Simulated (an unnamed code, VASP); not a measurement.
**Si2W in VASP and in the unnamed code**

File INCAR:

```
SYSTEM = Si2W
PREC = Accurate ; ENCUT = 520
EDIFF = 1E-6 ; ISMEAR = 0
SIGMA = 0.15 ; LREAL = .FALSE.
LASPH = .TRUE. ; NELM = 60
ALGO = Normal ; ISIF = 2
LWAVE = .FALSE. ; LCHARG = .TRUE.
GGA = PS ; LELF = .TRUE.
LVHAR = .TRUE. ; NBANDS = 43
```

Contents of KPOINTS:

```
regular mesh
0
G
  12 12 6
  0 0 0
```

Contents of POSCAR:

```
Si2W
1.0
    4.3472822716      0.0000000000      0.0000000000
   -2.1736411358      3.7648568846      0.0000000000
    0.0000000000      0.0000000000      6.9334728433
Si W
6 3
Direct
    0.8361793875      0.6723587749      0.5000000000
    0.1638206125      0.8361793875      0.8333333333
    0.6723587749      0.8361793875      0.1666666667
    0.1638206125      0.3276412251      0.5000000000
    0.8361793875      0.1638206125      0.8333333333
    0.3276412251      0.1638206125      0.1666666667
    0.0000000000      0.5000000000      0.1666666667
    0.5000000000      0.5000000000      0.8333333333
    0.5000000000      0.0000000000      0.5000000000
```

Input for the unnamed code:

```yaml
crystal:
  lattice:
    - [4.3472822716, 0.0, 0.0]
    - [-2.1736411358, 3.7648568846, 0.0]
    - [0.0, 0.0, 6.9334728433]
  atoms:
    - { symbol: Si, position: [0.8361793875, 0.6723587749, 0.5] }
    - { symbol: Si, position: [0.1638206125, 0.8361793875, 0.8333333333] }
    - { symbol: Si, position: [0.6723587749, 0.8361793875, 0.1666666667] }
    - { symbol: Si, position: [0.1638206125, 0.3276412251, 0.5] }
    - { symbol: Si, position: [0.8361793875, 0.1638206125, 0.8333333333] }
    - { symbol: Si, position: [0.3276412251, 0.1638206125, 0.1666666667] }
    - { symbol: W, position: [0.0, 0.5, 0.1666666667] }
    - { symbol: W, position: [0.5, 0.5, 0.8333333333] }
    - { symbol: W, position: [0.5, 0.0, 0.5] }
basis:
  ecutwfc: 420
kpoints:
  mp_grid: { grid: [12, 12, 6] }
hamiltonian:
  xc: pbesol
scf:
  occupations: { method: gaussian, width: 0.15 }
output:
  forces: true
  stress: true
  eigenvalues: true
```

Change from the starting cell: strain -0.050 along x and y, +0.050 along z, atoms carried along.

Alike in both runs: task single point; functional PBEsol; k mesh 12 × 12 × 6; occupations gaussian, width 0.15 eV; no spin polarisation.

```csv
,VASP,unnamed code
version,VASP 6.6.1,unnamed code
potentials or method,"VASP PAW PBE potentials, release 64 (Si, W_sv)","scalar-relativistic, plane waves, PAW"
plane-wave cutoff (eV),520,420
valence electrons in the cell,66,66
```

|  | VASP | unnamed code | unnamed code less VASP |
| --- | --- | --- | --- |
| gap on the k mesh at the Fermi level (eV) | 0.51 | 0.51 | 0.000 |
| least direct gap on the mesh (eV) | 0.66 | 0.66 | 0.000 |
| pressure (GPa) | 17.3 | 16.9 | -0.47 |
| traceless stress, the component that is largest in VASP (GPa) | -21.79 | -21.72 | +0.073 |
| rms of the force components (eV/Å) | 0.064 | 0.064 | -0.0002 |

VASP's potentials were made for PBE, not for PBEsol. Atom by atom the forces differ by 0.000 eV/Å (rms over components).

Neither program's run includes spin-orbit coupling.

Time and hardware:

- unnamed code: 4.2 s of wall time on 2 threads of an AMD EPYC 9R45 (Zen 5), started by `dft run input.yaml --threads 2 --pin off --max-ram 5120MiB --backend cpu --events-out ev --progress --plain --runs-dir out`.

Each run was timed once on a host shared with other jobs, which can slow it. A run may also have computed things that aren't shown. The unnamed code was a development build. These times show the scale of the cost.
